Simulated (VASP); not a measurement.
# Mg (P6_3/mmc) in VASP: notebook

The runs below take Mg through electric field gradients, with LDA, PBEsol.

Everything below comes from runs of VASP 6.6.1. Logs are shortened: lines on timing, memory, paths and dates and some standing lists are left out, and cuts for length are marked.

### Step 1. The cell of the first run

It takes space group P6_3/mmc (No. 194, hexagonal). Conventional cell: a = 3.209 Å, b = 3.209 Å, c = 5.210 Å, α = 90.00°, β = 90.00°, γ = 120.00°. Mg (site symmetry -6m2) has 12 Mg at 3.20 to 3.21 Å within 4.2 Å.

### Step 2. Electric field gradients, LDA

INCAR

```
ALGO = Normal ; EDIFF = 1E-8
ENCUT = 520 ; GGA = CA
GGA_COMPAT = F ; ISIF = 2
ISMEAR = -1 ; LASPH = T
LCHARG = F ; LEFG = T
LREAL = F ; LWAVE = F
NBANDS = 9 ; NELM = 120
PREC = Accurate ; SIGMA = 0.05
```

KPOINTS

```
k-points
0
Gamma
  12 12 7
```

POSCAR

```
Mg
1.0
    3.2093000000      0.0000000000      0.0000000000
   -1.6046500000      2.7793353284      0.0000000000
    0.0000000000      0.0000000000      5.2103000000
Mg
2
Direct
    0.3333333333      0.6666666667      0.2500000000
    0.6666666667      0.3333333333      0.7500000000
```

Potentials or basis: VASP PAW LDA potentials, release 64 (Mg).

On the command line:

```console
$ cat potpaw_LDA.64/Mg/POTCAR > POTCAR
$ mpirun -np 1 vasp_std > vasp.out
```

OUTCAR:

```text
EDIFF = 1E-8
   ENCUT = 520
   GGA = CA
   ISIF = 2
   ISMEAR = -1
   LASPH = T
   LREAL = F
   NELM = 120
   PREC = Accurate

 ion  position               nearest neighbor table
   1  0.333  0.667  0.250-   2 3.20   2 3.20   2 3.20   2 3.20   2 3.20   2 3.20
   2  0.667  0.333  0.750-   1 3.20   1 3.20   1 3.20   1 3.20   1 3.20   1 3.20

  LATTYP: Found a hexagonal cell.
 ALAT       =     3.2093000000
 C/A-ratio  =     1.6235004518

  Lattice vectors:

 A1 = (   3.2093000000,   0.0000000000,   0.0000000000)
 A2 = (  -1.6046500000,   2.7793353284,   0.0000000000)
 A3 = (   0.0000000000,   0.0000000000,   5.2103000000)

Analysis of symmetry for initial positions (statically):
=====================================================================
 Subroutine PRICEL returns:
 Original cell was already a primitive cell.

 Routine SETGRP: Setting up the symmetry group for a
 hexagonal supercell.

 Subroutine GETGRP returns: Found 24 space group operations
 (whereof 12 operations were pure point group operations)
 out of a pool of 24 trial point group operations.

The static configuration has the point symmetry D_3d.
 The point group associated with its full space group is D_6h.

Analysis of symmetry for dynamics (positions and initial velocities):
=====================================================================
 Subroutine PRICEL returns:
 Original cell was already a primitive cell.

 Routine SETGRP: Setting up the symmetry group for a
 hexagonal supercell.

 Subroutine GETGRP returns: Found 24 space group operations
 (whereof 12 operations were pure point group operations)
 out of a pool of 24 trial point group operations.

The dynamic configuration has the point symmetry D_3d.
 The point group associated with its full space group is D_6h.

 Subroutine INISYM returns: Found 24 space group operations
 (whereof 12 operations are pure point group operations),
 and found     1 'primitive' translations

----------------------------------------------------------------------------------------

                                     Primitive cell

  volume of cell :      46.4744

  direct lattice vectors                    reciprocal lattice vectors
[... 131 lines left out ...]
  free energy    TOTEN  =        -3.59006636 eV

  energy without entropy =       -3.58234023  energy(sigma->0) =       -3.58620330

 E-fermi :   2.3566     XC(G=0):  -8.6407

 val. band max:        2.3325340333   @ k =   0.3333   0.1667   0.1429
 cond. band min:       2.3867784708   @ k =   0.2500   0.0833   0.0000
 fundamental gap:      0.0542444374
 Fermi energy:         2.3566222074

 k-point     1 :       0.0000    0.0000    0.0000
  band No.  band energies     occupation
      1      -4.4602      2.00000
      2       0.7781      2.00000
      3       1.1291      2.00000
      4      13.2343      0.00000
      5      13.2343      0.00000
      6      13.2486      0.00000
      7      13.2486      0.00000
      8      14.1576      0.00000
      9      15.6669      0.00000
[... 265 lines left out ...]
 k-point    24 :       0.3333    0.0000    0.1429
  band No.  band energies     occupation
      1      -2.2062      2.00000
      2       1.5671      2.00000
      3       3.8528      0.00000
      4       4.8321      0.00000
      5       7.6200      0.00000
      6       9.7013      0.00000
      7       9.9765      0.00000
      8      11.5381      0.00000
      9      13.0354      0.00000

 [... further k-points ...]

------------------------ aborting loop because EDIFF is reached ----------------------------------------

  FORCE on cell =-STRESS in cart. coord.  units (eV):
  Direction    XX          YY          ZZ          XY          YZ          ZX
  --------------------------------------------------------------------------------------
  -------------------------------------------------------------------------------------
  Total       -0.7359118     -0.7359118     -0.9913875      0.0000000      0.0000000      0.0000000
  in kB      -25.3701101    -25.3701101    -34.1774797      0.0000000      0.0000000      0.0000000
  external PRESSURE =     -28.3059000 kB  Pullay stress =       0.0000000 kB

 VOLUME and BASIS-vectors are now :
 -----------------------------------------------------------------------------
  energy-cutoff  :      520.00
  volume of cell :       46.47
      direct lattice vectors                 reciprocal lattice vectors
     3.209300000  0.000000000  0.000000000     0.311594429  0.179899127  0.000000000
    -1.604650000  2.779335328  0.000000000     0.000000000  0.359798255  0.000000000
     0.000000000  0.000000000  5.210300000     0.000000000  0.000000000  0.191927528

 POSITION                                       TOTAL-FORCE (eV/Angst)
 -----------------------------------------------------------------------------------
     -0.00000      1.85289      1.30258        -0.000000      0.000000      0.000000
      1.60465      0.92645      3.90773         0.000000     -0.000000      0.000000
 -----------------------------------------------------------------------------------
    total drift:                                0.000000     -0.000000      0.000000

  FREE ENERGIE OF THE ION-ELECTRON SYSTEM (eV)
  ---------------------------------------------------
  free  energy   TOTEN  =        -3.5900663640 eV

  energy  without entropy=       -3.5823402286  energy(sigma->0) =       -3.58620330

 Electric field gradients (V/A^2)
---------------------------------------------------------------------
 ion       V_xx      V_yy      V_zz      V_xy      V_xz      V_yz
---------------------------------------------------------------------
   1      -0.633    -0.633     1.267    -0.000    -0.000     0.000
   2      -0.633    -0.633     1.267    -0.000     0.000    -0.000
---------------------------------------------------------------------

 Electric field gradients after diagonalization (V/A^2)
 (convention: |V_zz| > |V_xx| > |V_yy|)
----------------------------------------------------------------------
 ion       V_xx      V_yy      V_zz     asymmetry (V_yy - V_xx)/ V_zz
----------------------------------------------------------------------
   1      -0.633    -0.633     1.267       0.000
   2      -0.633    -0.633     1.267       0.000
----------------------------------------------------------------------

           NMR quadrupolar parameters

 Cq : quadrupolar parameter    Cq=e*Q*V_zz/h
 eta: asymmetry parameters     (V_yy - V_xx)/ V_zz
 Q  : nuclear electric quadrupole moment in mb (millibarn)
----------------------------------------------------------------------
 ion       Cq(MHz)       eta       Q (mb)
----------------------------------------------------------------------
   1       0.003       0.000       1.000
   2       0.003       0.000       1.000
----------------------------------------------------------------------
```

OSZICAR:

```text
N       E                     dE             d eps       ncg     rms          rms(c)
DAV:   1    -0.929653858777E+00   -0.92965E+00   -0.13410E+03  1368   0.320E+02
DAV:   2    -0.357074120574E+01   -0.26411E+01   -0.25745E+01  1846   0.266E+01
DAV:   3    -0.361076336280E+01   -0.40022E-01   -0.39210E-01  1748   0.268E+00
DAV:   4    -0.361089920295E+01   -0.13584E-03   -0.13581E-03  1693   0.152E-01
DAV:   5    -0.361089966274E+01   -0.45979E-06   -0.45989E-06  1734   0.915E-03    0.949E-01
DAV:   6    -0.359937119747E+01    0.11528E-01   -0.81333E-04  1608   0.155E-01    0.603E-01
DAV:   7    -0.359007471825E+01    0.92965E-02   -0.27887E-03  1433   0.282E-01    0.314E-02
DAV:   8    -0.359006750703E+01    0.72112E-05   -0.18050E-05  1985   0.218E-02    0.669E-03
DAV:   9    -0.359006636451E+01    0.11425E-05   -0.59460E-07  1514   0.341E-03    0.599E-04
DAV:  10    -0.359006636404E+01    0.46543E-09   -0.26471E-09  1787   0.318E-04
   1 F= -.35900664E+01 E0= -.35862033E+01  d E =-.772614E-02
```

stdout:

```text
POSCAR found type information on POSCAR Mg
 POSCAR found :  1 types and       2 ions
 scaLAPACK will be used
 LDA part: xc-table for (Slater(with rela. corr.)+CA(PZ))
 , standard interpolation
 POSCAR, INCAR and KPOINTS ok, starting setup
 FFT: planning ... GRIDC
 FFT: planning ... GRID_SOFT
 FFT: planning ... GRID
 WAVECAR not read
 entering main loop
ion   1

ion   2
```

Wall time 21 s (1 thread of Intel Xeon 8481C, shared host); peak memory 0.16 GiB.

Results:

| Item | Value |
| --- | --- |
| Free energy | -3.5901 eV |
| Pressure | -2.8 GPa |
| Band gap on the k mesh | zero (bands 2 and 3 overlap by 2.28 eV) |
| Largest electric field gradient by atom | Mg +1.3 V/Å² |

Stress tensor (GPa, compression positive):
```
-2.54  0.00  0.00
 0.00 -2.54  0.00
 0.00  0.00 -3.42
```

Levels at points of the mesh, in eV from the Fermi level:
```tsv
k point	band 1	band 2	band 3	band 4	band 5
(0.00, 0.00, 0.00)	-6.82	-1.58	-1.23	10.88	10.88
(0.50, 0.00, 0.00)	-2.09	-2.05	2.69	3.11	3.25
```

Electric field gradients, principal values (V/Å²):
| atom | least | middle | greatest (by size) |
| --- | --- | --- | --- |
| 1 Mg | -0.633 | -0.633 | 1.267 |
| 2 Mg | -0.633 | -0.633 | 1.267 |

Caveat: without QUAD_EFG the Cq values of the log hold for a quadrupole moment of 1 mb, not for the nuclei.

### Step 3. Electric field gradients, PBEsol

INCAR

```
  PREC = Accurate
  ENCUT = 520
  EDIFF = 1E-8
  ISMEAR = -1
  SIGMA = 0.05
  LREAL = F
  LASPH = T
  NELM = 120
  ALGO = Normal
  ISIF = 2
  LWAVE = F
  LCHARG = F
  GGA = PS
  LEFG = T
  NBANDS = 9
  GGA_COMPAT = F
```

KPOINTS

```
regular mesh
0
Gamma
  10 10 6
```

POSCAR is that of step 2.

Potentials or basis: VASP PAW PBE potentials, release 64 (Mg).

On the command line:

```console
$ cat potpaw_PBE.64/Mg/POTCAR > POTCAR
$ mpirun -np 1 vasp_std > vasp.out
```

OUTCAR:

```text
PREC = Accurate
   ENCUT = 520
   EDIFF = 1E-8
   ISMEAR = -1
   LREAL = F
   LASPH = T
   NELM = 120
   ISIF = 2
   GGA = PS

 ion  position               nearest neighbor table
   1  0.333  0.667  0.250-   2 3.20   2 3.20   2 3.20   2 3.20   2 3.20   2 3.20
   2  0.667  0.333  0.750-   1 3.20   1 3.20   1 3.20   1 3.20   1 3.20   1 3.20

  LATTYP: Found a hexagonal cell.
 ALAT       =     3.2093000000
 C/A-ratio  =     1.6235004518

  Lattice vectors:

 A1 = (   3.2093000000,   0.0000000000,   0.0000000000)
 A2 = (  -1.6046500000,   2.7793353284,   0.0000000000)
 A3 = (   0.0000000000,   0.0000000000,   5.2103000000)

Analysis of symmetry for initial positions (statically):
=====================================================================
 Subroutine PRICEL returns:
 Original cell was already a primitive cell.

 Routine SETGRP: Setting up the symmetry group for a
[... 479 lines left out ...]
  energy-cutoff  :      520.00
  volume of cell :       46.47
      direct lattice vectors                 reciprocal lattice vectors
     3.209300000  0.000000000  0.000000000     0.311594429  0.179899127  0.000000000
    -1.604650000  2.779335328  0.000000000     0.000000000  0.359798255  0.000000000
     0.000000000  0.000000000  5.210300000     0.000000000  0.000000000  0.191927528

 POSITION                                       TOTAL-FORCE (eV/Angst)
 -----------------------------------------------------------------------------------
     -0.00000      1.85289      1.30258         0.000000     -0.000000      0.000000
      1.60465      0.92645      3.90773        -0.000000      0.000000      0.000000
 -----------------------------------------------------------------------------------
    total drift:                                0.000000     -0.000000      0.000000

  FREE ENERGIE OF THE ION-ELECTRON SYSTEM (eV)
  ---------------------------------------------------
  free  energy   TOTEN  =        -3.4422277485 eV

  energy  without entropy=       -3.4325088728  energy(sigma->0) =       -3.43736831

 Electric field gradients (V/A^2)
---------------------------------------------------------------------
 ion       V_xx      V_yy      V_zz      V_xy      V_xz      V_yz
---------------------------------------------------------------------
   1       0.131     0.131    -0.261    -0.000    -0.000     0.000
   2       0.131     0.131    -0.261    -0.000     0.000    -0.000
---------------------------------------------------------------------

 Electric field gradients after diagonalization (V/A^2)
 (convention: |V_zz| > |V_xx| > |V_yy|)
----------------------------------------------------------------------
 ion       V_xx      V_yy      V_zz     asymmetry (V_yy - V_xx)/ V_zz
----------------------------------------------------------------------
   1       0.131     0.131    -0.261       0.000
   2       0.131     0.131    -0.261       0.000
----------------------------------------------------------------------

           NMR quadrupolar parameters

 Cq : quadrupolar parameter    Cq=e*Q*V_zz/h
 eta: asymmetry parameters     (V_yy - V_xx)/ V_zz
 Q  : nuclear electric quadrupole moment in mb (millibarn)
----------------------------------------------------------------------
 ion       Cq(MHz)       eta       Q (mb)
----------------------------------------------------------------------
   1      -0.001       0.000       1.000
   2      -0.001       0.000       1.000
----------------------------------------------------------------------
```

Wall time 19 s (1 thread of Intel Xeon 8481C, shared host); peak memory 0.16 GiB.

Results:

```yaml
Free_energy: -3.4422 eV
Pressure: -1.0 GPa
Band_gap_on_the_k_mesh: zero (bands 2 and 3 overlap by 1.90 eV)
Largest_electric_field_gradient_by_atom: Mg -0.26 V/Å²
```

Levels at points of the mesh, in eV from the Fermi level:
```tsv
k point	band 1	band 2	band 3	band 4	band 5	band 6
(0.00, 0.00, 0.00)	-6.97	-1.76	-1.34	10.76	10.76	10.85
(0.50, 0.00, 0.00)	-2.22	-2.22	2.54	2.91	3.14	3.57
(0.00, 0.00, 0.50)	-5.59	-5.59	4.90	4.90	11.50	11.50
(0.50, 0.00, 0.50)	-1.19	-1.19	-0.54	-0.54	7.88	7.88
```

Caveat: without QUAD_EFG the Cq values of the log hold for a quadrupole moment of 1 mb, not for the nuclei; the PAW data sets were made with another functional, which shifts forces and pressure a little.

The gap in the log of VASP goes by the Fermi energy; the results here count the filled bands.